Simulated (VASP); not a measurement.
# Cs (Im-3m) in VASP: a series of runs

Cs is run at these levels: r2SCAN; tasks: single point.

Program: VASP 6.6.1. These are calculated values, not measurements. Logs are shortened: lines on timing, memory, paths and dates and some standing lists are left out, and cuts for length are marked.

### 1 The cell of the first run

The structure is cubic, space group Im-3m (No. 229). The conventional cell has a = 6.270 Å, b = 6.270 Å, c = 6.270 Å, α = 90.00°, β = 90.00°, γ = 90.00°.

### 2 Single point, r2SCAN

The input, POSCAR:

```
Cs
1.0
   -3.1348857123      3.1348857123      3.1348857123
    3.1348857123     -3.1348857123      3.1348857123
    3.1348857123      3.1348857123     -3.1348857123
Cs
1
Direct
    0.0000000000      0.0000000000      0.0000000000
```

The input, INCAR.step1:

```
PREC     = Accurate       # precision mode
ENCUT    = 520            # plane-wave cutoff, eV
ISMEAR   = 1              # smearing method
SIGMA    = 0.2            # smearing width, eV
LREAL    = False          # projectors in reciprocal space
LASPH    = True           # aspherical terms in the spheres
NELM     = 100            # most SCF steps
NBANDS   = 10             # bands
GGA      = PE             # functional
ALGO     = Normal         # electronic algorithm
EDIFF    = 1E-4           # SCF threshold, eV
LWAVE    = True           # write WAVECAR
LCHARG   = False          # write CHGCAR
```

The input, INCAR.step2:

```
PREC     = Accurate       # precision mode
ENCUT    = 520            # plane-wave cutoff, eV
EDIFF    = 1E-7           # SCF threshold, eV
ISMEAR   = 1              # smearing method
SIGMA    = 0.2            # smearing width, eV
LREAL    = False          # projectors in reciprocal space
LASPH    = True           # aspherical terms in the spheres
NELM     = 100            # most SCF steps
ALGO     = Normal         # electronic algorithm
ISIF     = 2              # what is computed and relaxed
LWAVE    = False          # write WAVECAR
LCHARG   = True           # write CHGCAR
METAGGA  = R2SCAN         # meta-GGA
LMIXTAU  = True         
LELF     = True           # ELF
LVHAR    = True         
NBANDS   = 10             # bands
ISTART   = 1
```

The input, KPOINTS:

```
Automatic mesh
0
Gamma
  7 7 7
```

Potentials or basis: VASP PAW PBE potentials, release 64 (Cs_sv).

Launch:

```console
$ cat potpaw_PBE.64/Cs_sv/POTCAR > POTCAR
$ cp INCAR.step1 INCAR
$ mpirun -np 1 vasp_std > vasp.out
$ cp INCAR.step2 INCAR
$ mpirun -np 1 vasp_std > vasp.out
```

OUTCAR:

```text
PREC = Accurate
   ENCUT = 520
   EDIFF = 1E-7
   ISMEAR = 1
   LREAL = False
   LASPH = True
   NELM = 100
   ISIF = 2
   METAGGA = R2SCAN
   ISTART = 1

 ion  position               nearest neighbor table
   1  0.000  0.000  0.000-

  LATTYP: Found a body centered cubic cell.
 ALAT       =     6.2697714246

  Lattice vectors:

 A1 = (  -3.1348857123,   3.1348857123,   3.1348857123)
 A2 = (   3.1348857123,  -3.1348857123,   3.1348857123)
 A3 = (   3.1348857123,   3.1348857123,  -3.1348857123)

Analysis of symmetry for initial positions (statically):
=====================================================================
 Subroutine PRICEL returns:
 Original cell was already a primitive cell.

 Routine SETGRP: Setting up the symmetry group for a
 body centered cubic supercell.

 Subroutine GETGRP returns: Found 48 space group operations
 (whereof 48 operations were pure point group operations)
 out of a pool of 48 trial point group operations.

The static configuration has the point symmetry O_h .

Analysis of symmetry for dynamics (positions and initial velocities):
=====================================================================
 Subroutine PRICEL returns:
 Original cell was already a primitive cell.

 Routine SETGRP: Setting up the symmetry group for a
 body centered cubic supercell.

 Subroutine GETGRP returns: Found 48 space group operations
 (whereof 48 operations were pure point group operations)
 out of a pool of 48 trial point group operations.

The dynamic configuration has the point symmetry O_h .

 Subroutine INISYM returns: Found 48 space group operations
 (whereof 48 operations are pure point group operations),
 and found     1 'primitive' translations

----------------------------------------------------------------------------------------

                                     Primitive cell

  volume of cell :     123.2325

  direct lattice vectors                    reciprocal lattice vectors
    -3.134885712  3.134885712  3.134885712     0.000000000  0.159495448  0.159495448
     3.134885712 -3.134885712  3.134885712     0.159495448  0.000000000  0.159495448
     3.134885712  3.134885712 -3.134885712     0.159495448  0.159495448  0.000000000

  length of vectors
     5.429781330  5.429781330  5.429781330     0.225560625  0.225560625  0.225560625

  position of ions in fractional coordinates (direct lattice)
     0.000000000  0.000000000  0.000000000

  ion indices of the primitive-cell ions
   primitive index   ion index
                 1           1

----------------------------------------------------------------------------------------

 KPOINTS: Automatic mesh

Automatic generation of k-mesh.
 Grid dimensions read from file:
 generate k-points for:    7    7    7

 Generating k-lattice:

  Cartesian coordinates                     Fractional coordinates (reciprocal lattice)
     0.000000000  0.022785064  0.022785064     0.142857143  0.000000000  0.000000000
     0.022785064  0.000000000  0.022785064     0.000000000  0.142857143  0.000000000
     0.022785064  0.022785064  0.000000000     0.000000000  0.000000000  0.142857143

  Length of vectors
     0.032222946  0.032222946  0.032222946

  Shift w.r.t. Gamma in fractional coordinates (k-lattice)
     0.000000000  0.000000000  0.000000000

 Subroutine IBZKPT returns following result:
 ===========================================

 Found     20 irreducible k-points:

 Following reciprocal coordinates:
            Coordinates               Weight
  0.000000  0.000000  0.000000      1.000000
  0.142857  0.000000  0.000000     12.000000
  0.285714  0.000000  0.000000     12.000000
  0.428571  0.000000  0.000000     12.000000
  0.142857  0.142857  0.000000     24.000000
  0.285714  0.142857 -0.000000     48.000000
[... 12 lines left out ...]
 -0.428571 -0.428571  0.285714      8.000000
 -0.428571  0.428571  0.428571      6.000000
   k-points           NKPTS =     20   k-points in BZ     NKDIM =     20   number of bands    NBANDS=     10
   number of dos      NEDOS =    301   number of ions     NIONS =      1
   total plane-waves  NPLWV =  64000
   dimension x,y,z NGX =    40 NGY =   40 NGZ =   40
   dimension x,y,z NGXF=    80 NGYF=   80 NGZF=   80
   ions per type =               1
   NGX,Y,Z   is equivalent  to a cutoff of  12.25, 12.25, 12.25 a.u.
   NGXF,Y,Z  is equivalent  to a cutoff of  24.49, 24.49, 24.49 a.u.
 SYSTEM =  unknown system
   PREC   = accura    normal or accurate (medium, high low for compatibility)
   ISTART =      1    job   : 0-new  1-cont  2-samecut
   ICHARG =      0    charge: 1-file 2-atom 10-const
   ISPIN  =      1    spin polarized calculation?
   LNONCOLLINEAR =      F non collinear calculations
   LSORBIT =      F    spin-orbit coupling
   LASPH  =      T    aspherical Exc in radial PAW
   ENCUT  =  520.0 eV  38.22 Ry    6.18 a.u.  10.10 10.10 10.10*2*pi/ulx,y,z
   NELM   =    100;   NELMIN=  2; NELMDL=  0     # of ELM steps
   EDIFF  = 0.1E-06   stopping-criterion for ELM
   LREAL  =      F    real-space projection
   EDIFFG = 0.1E-05   stopping-criterion for IOM
   NSW    =      0    number of steps for IOM
   IBRION =     -1    ionic relax: 0-MD 1-quasi-New 2-CG
   NFREE  =      0    steps in history (QN), initial steepest desc. (CG)
   ISIF   =      2    stress and relaxation
   ISYM   =      2    0-nonsym 1-usesym 2-fastsym
   POTIM  = 0.5000    time-step for ionic-motion
   TEBEG  =    0.0;   TEEND  =   0.0 temperature during run
   PSTRESS=    0.0 pullay stress
   NELECT =       9.0000    total number of electrons
   NUPDOWN=      -1.0000    fix difference up-down
   EMIN   =  10.00;   EMAX   =-10.00  energy-range for DOS
   EFERMI =   0.00;   METHOD = LEGACY
   ISMEAR =     1;   SIGMA  =   0.20  broadening in eV -4-tet -1-fermi 0-gaus
   EFERMI_NEDOS =   21; number of points for ismear=-14 and -15
   IALGO  =     38    algorithm
   IMIX   =      4    mixing-type and parameters
     AMIX     =   0.40;   BMIX     =  1.00
     AMIX_MAG =   1.60;   BMIX_MAG =  1.00
  volume/ion in A,a.u.               =     123.23       831.61
  Fermi-wavevector in a.u.,A,eV,Ry     =   0.684301  1.293142  6.371174  0.468268
  Thomas-Fermi vector in A             =   1.763915
   LORBIT       =      0    0 simple, 1 ext, 2 COOP (PROOUT), +10 PAW based schemes
   METAGGA = R2SCAN    functional components
   LHFCALC =     F    Hartree Fock is set to
   AEXX    =    0.0000 exact exchange contribution
   IVDW    =     0    specifies the selected vdW correction
   LEPSILON=     F    determine dielectric tensor
   LRPA    =     F    only Hartree local field effects (RPA)
 non-spin polarized calculation
 Methfessel and Paxton  Order N= 1 SIGMA  =   0.20
  energy-cutoff  :      520.00
  volume of cell :      123.23
 maximum number of plane-waves:      3337
   NGX = 21   NGY = 21   NGZ = 21

 number of electron       8.9999999 magnetization

 Free energy of the ion-electron system (eV)
  ---------------------------------------------------
  ext. energy  EPLUGINS =         0.00000000
  ---------------------------------------------------
  free energy    TOTEN  =       -25.02219014 eV

  energy without entropy =      -25.02160312  energy(sigma->0) =      -25.02199447

 E-fermi :   0.3807     XC(G=0):  -5.4573

 val. band max:        0.3422892168   @ k =  -0.2857   0.4286   0.1429
 cond. band min:       0.4549370252   @ k =  -0.4286   0.4286   0.1429
 fundamental gap:      0.1126478084
 Fermi energy:         0.3807264014

 k-point     1 :       0.0000    0.0000    0.0000
  band No.  band energies     occupation
      1     -24.4614      2.00000
      2     -10.8367      2.00000
      3     -10.8367      2.00000
      4     -10.8367      2.00000
      5      -1.3370      2.00000
      6       3.1439     -0.00000
      7       3.1440     -0.00000
      8       3.1440     -0.00000
      9       3.9730     -0.00000
     10       3.9730     -0.00000

 k-point     2 :       0.1429    0.0000    0.0000
  band No.  band energies     occupation
      1     -24.4604      2.00000
      2     -10.8581      2.00000
      3     -10.8435      2.00000
      4     -10.8368      2.00000
      5      -1.1167      2.00000
      6       2.8363     -0.00000
      7       2.9002     -0.00000
      8       3.3605     -0.00000
      9       3.7449     -0.00000
     10       3.9269     -0.00000

 k-point     3 :       0.2857    0.0000    0.0000
  band No.  band energies     occupation
      1     -24.4582      2.00000
      2     -10.9051      2.00000
      3     -10.8587      2.00000
      4     -10.8370      2.00000
      5      -0.5120      2.00000
      6       2.0406     -0.00000
      7       2.5036     -0.00000
      8       3.8770     -0.00000
      9       3.9741     -0.00000
     10       3.9908     -0.00000

 k-point     4 :       0.4286    0.0000    0.0000
  band No.  band energies     occupation
      1     -24.4564      2.00000
      2     -10.9418      2.00000
      3     -10.8707      2.00000
      4     -10.8371      2.00000
      5       0.2759      1.76593
      6       1.3131     -0.00000
      7       2.2623     -0.00000
      8       3.8881     -0.00000
      9       4.2822     -0.00000
     10       4.9515      0.00000
[... 170 lines left out ...]
 k-point    18 :      -0.4286    0.4286    0.2857
  band No.  band energies     occupation
      1     -24.4539      2.00000
      2     -10.9231      2.00000
      3     -10.8960      2.00000
      4     -10.8851      2.00000
      5       0.8133     -0.00912
      6       1.3249     -0.00000
      7       2.6569     -0.00000
      8       2.8592     -0.00000
      9       3.6937     -0.00000
     10       4.7606      0.00000

 k-point    19 :      -0.4286   -0.4286    0.2857
  band No.  band energies     occupation
      1     -24.4532      2.00000
      2     -10.9159      2.00000
      3     -10.9159      2.00000
      4     -10.8882      2.00000
      5       1.1378     -0.00000
      6       1.1378     -0.00000
      7       2.3603     -0.00000
      8       3.5155     -0.00000
      9       3.5155     -0.00000
     10       4.8412      0.00000

 k-point    20 :      -0.4286    0.4286    0.4286
  band No.  band energies     occupation
      1     -24.4525      2.00000
      2     -10.9138      2.00000
      3     -10.9099      2.00000
      4     -10.9099      2.00000
      5       1.0313     -0.00004
      6       1.1600     -0.00000
      7       3.2263     -0.00000
      8       3.2871     -0.00000
      9       3.2871     -0.00000
     10       4.8557      0.00000

------------------------ aborting loop because EDIFF is reached ----------------------------------------

  FORCE on cell =-STRESS in cart. coord.  units (eV):
  Direction    XX          YY          ZZ          XY          YZ          ZX
  --------------------------------------------------------------------------------------
  -------------------------------------------------------------------------------------
  Total       -0.0072740     -0.0072740     -0.0072740     -0.0000000     -0.0000000      0.0000000
  in kB       -0.0945718     -0.0945718     -0.0945718     -0.0000000     -0.0000000      0.0000000
  external PRESSURE =      -0.0945718 kB  Pullay stress =       0.0000000 kB

 VOLUME and BASIS-vectors are now :
 -----------------------------------------------------------------------------
  energy-cutoff  :      520.00
  volume of cell :      123.23
      direct lattice vectors                 reciprocal lattice vectors
    -3.134885712  3.134885712  3.134885712     0.000000000  0.159495448  0.159495448
     3.134885712 -3.134885712  3.134885712     0.159495448  0.000000000  0.159495448
     3.134885712  3.134885712 -3.134885712     0.159495448  0.159495448  0.000000000

 POSITION                                       TOTAL-FORCE (eV/Angst)
 -----------------------------------------------------------------------------------
      0.00000      0.00000      0.00000         0.000000      0.000000      0.000000
 -----------------------------------------------------------------------------------
    total drift:                                0.000000      0.000000     -0.000000

  FREE ENERGIE OF THE ION-ELECTRON SYSTEM (eV)
  ---------------------------------------------------
  free  energy   TOTEN  =       -25.0221901380 eV

  energy  without entropy=      -25.0216031236  energy(sigma->0) =      -25.02199447
```

It took 2 min on 1 thread of Intel Xeon 8481C, shared host; peak memory 0.26 GiB.

Results:

```
Free energy            : -25.0222 eV
Pressure               : 0.0 GPa
Band gap on the k mesh : zero (an odd number of electrons rules out a gap without spin polarisation)
```

Levels at points of the mesh, in eV from the Fermi level:
```
           k point  band 1  band 2  band 3  band 4  band 5  band 6  band 7  band 8  band 9  band 10
(0.00, 0.00, 0.00)  -24.84  -11.22  -11.22  -11.22   -1.72    2.76    2.76    2.76    3.59     3.59
```

Caveat: the PAW data sets were made with another functional, which shifts forces and pressure a little; spin-orbit coupling is left out, which moves the levels of the heavy elements.

### 3 Single point, r2SCAN

POSCAR is that of step 2.

The input, INCAR.step1:

```
ALGO     = Normal         # electronic algorithm
EDIFF    = 1E-4           # SCF threshold, eV
ENCUT    = 520            # plane-wave cutoff, eV
GGA      = PE             # functional
ISMEAR   = 1              # smearing method
LASPH    = True           # aspherical terms in the spheres
LCHARG   = False          # write CHGCAR
LREAL    = False          # projectors in reciprocal space
LWAVE    = True           # write WAVECAR
NBANDS   = 10             # bands
NELM     = 60             # most SCF steps
PREC     = Accurate       # precision mode
SIGMA    = 0.6            # smearing width, eV
```

The input, INCAR.step2:

```
ALGO     = Normal         # electronic algorithm
EDIFF    = 1E-6           # SCF threshold, eV
ENCUT    = 520            # plane-wave cutoff, eV
ISIF     = 2              # what is computed and relaxed
ISMEAR   = 1              # smearing method
ISTART   = 1            
LASPH    = True           # aspherical terms in the spheres
LCHARG   = False          # write CHGCAR
LMIXTAU  = True         
LREAL    = False          # projectors in reciprocal space
LWAVE    = False          # write WAVECAR
METAGGA  = R2SCAN         # meta-GGA
NBANDS   = 10             # bands
NELM     = 60             # most SCF steps
PREC     = Accurate       # precision mode
SIGMA    = 0.6            # smearing width, eV
```

The input, KPOINTS:

```
k-points
0
Gamma
  7 7 7
```

Potentials or basis: VASP PAW PBE potentials, release 64 (Cs_sv).

Launch:

```console
$ cat potpaw_PBE.64/Cs_sv/POTCAR > POTCAR
$ cp INCAR.step1 INCAR
$ mpirun -np 1 vasp_std > vasp.out
$ cp INCAR.step2 INCAR
$ mpirun -np 1 vasp_std > vasp.out
```

It took 80 s on 1 thread of Intel Xeon 8481C, shared host; peak memory 0.26 GiB.

The run converged. Its results:

| Item | Value |
| --- | --- |
| Free energy | -25.0179 eV |
| Pressure | 0.0 GPa |
| Band gap on the k mesh | zero (an odd number of electrons rules out a gap without spin polarisation) |

Levels at points of the mesh, in eV from the Fermi level:
| k point | band 2 | band 3 | band 4 | band 5 | band 6 | band 7 | band 8 | band 9 |
| --- | --- | --- | --- | --- | --- | --- | --- | --- |
| (0.00, 0.00, 0.00) | -11.22 | -11.22 | -11.22 | -1.73 | 2.75 | 2.75 | 2.75 | 3.59 |

Caveat: so wide a smearing shifts energies and pressures; the PAW data sets were made with another functional, which shifts forces and pressure a little; spin-orbit coupling is left out, which moves the levels of the heavy elements.

[end of part 1 of 2]

The gap in the log of VASP goes by the Fermi energy; the results here count the filled bands.